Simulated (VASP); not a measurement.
A run of VASP 6.6.1 is set up as follows.

INCAR

```
SYSTEM = W
ALGO = Normal
EDIFF = 1E-6
ENCUT = 500
GGA = PE
GGA_COMPAT = .FALSE.
ISIF = 2
ISMEAR = 0
LASPH = .TRUE.
LCHARG = .FALSE.
LREAL = .FALSE.
LWAVE = .FALSE.
NBANDS = 13
NELM = 120
PREC = Accurate
SIGMA = 0.1
```

File KPOINTS:

```
k-points
0
G
  18 18 18
  0 0 0
```

Contents of POSCAR:

```
W
1.0
   -1.5918580596      1.5918580596      1.5918580596
    1.5918580596     -1.5918580596      1.5918580596
    1.5918580596      1.5918580596     -1.5918580596
W
1
Direct
    0.0000000000      0.0000000000      0.0000000000
```

Potentials or basis: VASP PAW PBE potentials, release 64 (W_sv).

Run with:

```bash
$ cat potpaw_PBE.64/W_sv/POTCAR > POTCAR
$ mpirun -np 1 vasp_std > vasp.out
```

(1) What does it give for the band gap on the k mesh?

(2) Predict the pressure.

Answers

(1) zero (bands 7 and 8 overlap by 6.24 eV).

(2) 0.4 GPa.

Caveat: spin-orbit coupling is left out, which moves the levels of the heavy elements.

The PBE single point behind this needed 39 s (wall time) on one MPI rank of Intel Xeon 8481C. The host was shared with other jobs.
